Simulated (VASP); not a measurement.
## Au: single point with PBEsol

Crystal: Au.

```
CELL_PARAMETERS angstrom
2.94350 0.00000 0.00000
-1.47175 2.54914 0.00000
0.00000 0.00000 4.95320
ATOMIC_POSITIONS crystal
Au 0.33333 0.66667 0.75000
Au 0.66667 0.33333 0.25000
```

This cell differs from its parent crystal: strain +0.015 along x and y, +0.015 along z.

```
Program                : VASP 6.6.1
Task                   : single point
Functional             : PBEsol
Potentials or basis    : VASP PAW PBE potentials, release 64 (Au)
Cutoff                 : 520 eV
k mesh                 : 18 × 18 × 10
Occupations            : gaussian, width 0.15 eV
Spin                   : no spin polarisation
Dipole correction      : no
Further INCAR settings : ALGO = Fast; EDIFF = 1e-06; NBANDS = 18
```

```json
{"Pressure": "-11.7 GPa", "Band gap on the k mesh": "zero (bands 11 and 12 overlap by 6.31 eV)"}
```

Stress tensor (GPa, compression positive):
```
-11.87   0.00   0.00
  0.00 -11.87   0.00
  0.00   0.00 -11.39
```

Levels at points of the mesh, in eV from the Fermi level:
| k point | band 9 | band 10 | band 11 | band 12 | band 13 | band 14 |
| --- | --- | --- | --- | --- | --- | --- |
| (0.00, 0.00, 0.00) | -3.21 | -2.04 | -2.04 | -0.77 | 2.28 | 14.63 |
| (0.50, 0.00, 0.00) | -1.76 | -1.61 | 0.39 | 1.42 | 5.51 | 6.73 |
| (0.00, 0.00, 0.50) | -2.44 | -2.44 | -2.44 | -2.44 | 10.02 | 10.02 |
| (0.50, 0.00, 0.50) | -1.67 | -1.67 | 0.64 | 0.64 | 3.55 | 3.55 |

Run time: 100 s on 1 thread of AMD EPYC 7R13 Processor (Zen 3), on a shared host, peak memory 0.21 GiB.

Caveat: the cell differs from its parent crystal (strain +0.015 along x and y, +0.015 along z); the cell stands under tension; the PAW data sets were made with another functional, which shifts forces and pressure a little; spin-orbit coupling is left out, which moves the levels of the heavy elements.
